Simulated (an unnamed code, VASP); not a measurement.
Re in VASP and in the unnamed code

```
Re
1.0
     2.73783    0.00000    0.00000
    -1.36892    2.37103    0.00000
     0.00000    0.00000    4.41527
Re
2
Direct
  0.33333 0.66667 0.25000
  0.66667 0.33333 0.75000
```

Alike in both runs: task relaxation of cell and atoms; functional LDA; k mesh 18 × 18 × 10; occupations gaussian, width 0.1 eV; no spin polarisation.

```csv
,VASP,unnamed code
version,VASP 6.6.1,unnamed code
potentials or method,"VASP PAW LDA potentials, release 64 (Re), cutoff 600 eV","scalar-relativistic, plane waves, PAW"
valence electrons in the cell,14,30
```

```tsv
	VASP	unnamed code	unnamed code less VASP
gap on the k mesh at the Fermi level, each at its own relaxed structure (eV)	none	none	-
relaxed volume (Å³/atom)	14.39	14.33	-0.056
relaxed cell length with the largest relative difference (Å)	2.741	2.738	-0.0040
```

LDA's correlation is that of Perdew and Zunger in VASP and of Perdew and Wang (1992) in the unnamed code. A gap of «none» marks a metal or a gap that the smearing closes. VASP's potentials hold 14 valence electrons a cell and the unnamed code's 30, so a difference there can come from the potentials and not from the codes.

Spin-orbit coupling is off throughout.

How long it took:

- unnamed code: 9 s of wall time on 2 threads of an AMD EPYC 7R13 (Zen 3), started by `dft run input.yaml --threads 2 --pin off --max-ram 32768MiB --backend cpu --events-out ev --progress --plain --runs-dir out`.

Each run was timed once on a shared host, so it is rough. The unnamed code's time covers its whole relaxation, of 4 steps. The unnamed code was a development build.
